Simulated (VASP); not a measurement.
Wanted: the native input for a VASP 6.6.1 run.

```yaml
Task: single point
Functional: PBE
Potentials_or_basis: VASP PAW PBE potentials, release 64 (Si, S)
Cutoff: 500 eV
k_mesh: 5 × 5 × 5
Occupations: gaussian, width 0.2 eV
Spin: no spin polarisation
Dipole_correction: no
Further_INCAR_settings: ALGO = Normal; EDIFF = 1e-06; NBANDS = 19
```

The structure of Si4S lies in POSCAR:

```
Si4S
1.0
   -3.3166211438      3.3166211438      1.7702569361
    3.3166211438     -3.3166211438      1.7702569361
    3.3166211438      3.3166211438     -1.7702569361
Si S
4 1
Direct
    0.5001585594      0.2076604277      0.7078189871
    0.4998414406      0.7923395723      0.2921810129
    0.7923395723      0.5001585594      0.2924981317
    0.2076604277      0.4998414406      0.7075018683
    0.0000000000      0.0000000000      0.0000000000
```

These files were run (other wordings do the same):

INCAR

```
SYSTEM = Si4S
ALGO = Normal
EDIFF = 1E-6
ENCUT = 500
GGA = PE
GGA_COMPAT = .FALSE.
ISIF = 2
ISMEAR = 0
LASPH = .TRUE.
LCHARG = .FALSE.
LREAL = .FALSE.
LWAVE = .FALSE.
NBANDS = 19
NELM = 120
PREC = Accurate
SIGMA = 0.2
```

KPOINTS

```
k-points
0
G
  5 5 5
  0 0 0
```

Potentials or basis: VASP PAW PBE potentials, release 64 (Si, S).

Launch:

```console
$ cat potpaw_PBE.64/Si/POTCAR potpaw_PBE.64/S/POTCAR > POTCAR
$ mpirun -np 1 vasp_std > vasp.out
```

It gave:

- Pressure: 0.0 GPa
- Largest force: 0.010 eV/Å
- Band gap on the k mesh: zero (bands 11 and 12 overlap by 1.77 eV)

Caveat: the k points lie up to 0.40 Å⁻¹ apart, too coarse for converged energies and pressures of a metal.

Run time: 53 s on 1 thread of Intel Xeon 8481C, with other jobs on the host, peak memory 0.23 GiB.
